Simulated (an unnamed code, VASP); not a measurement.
**One calculation of Pd, two programs**

```
Pd
1.0
     2.50513    0.00000    0.00000
     0.00000    2.50513    0.00000
     0.00000    0.00000    2.50513
Pd
1
Direct
  0.00000 0.00000 0.00000
```

Alike in both runs: task single point; functional LDA; k mesh 14 × 14 × 14; occupations fermi-dirac, width 0.1 eV; no spin polarisation.

```csv
,VASP,unnamed code
version,VASP 6.6.1,unnamed code
potentials or method,"VASP PAW LDA potentials, release 64 (Pd), cutoff 520 eV","plane waves (420 eV) with PAW, scalar-relativistic"
valence electrons in the cell,10,18
```

|  | VASP | unnamed code | unnamed code less VASP |
| --- | --- | --- | --- |
| pressure (GPa) | 7.6 | 7.7 | +0.02 |

LDA's correlation is that of Perdew and Zunger in VASP and of Perdew and Wang (1992) in the unnamed code. VASP's potentials hold 10 valence electrons a cell and the unnamed code's 18, so a difference there can come from the potentials and not from the codes.
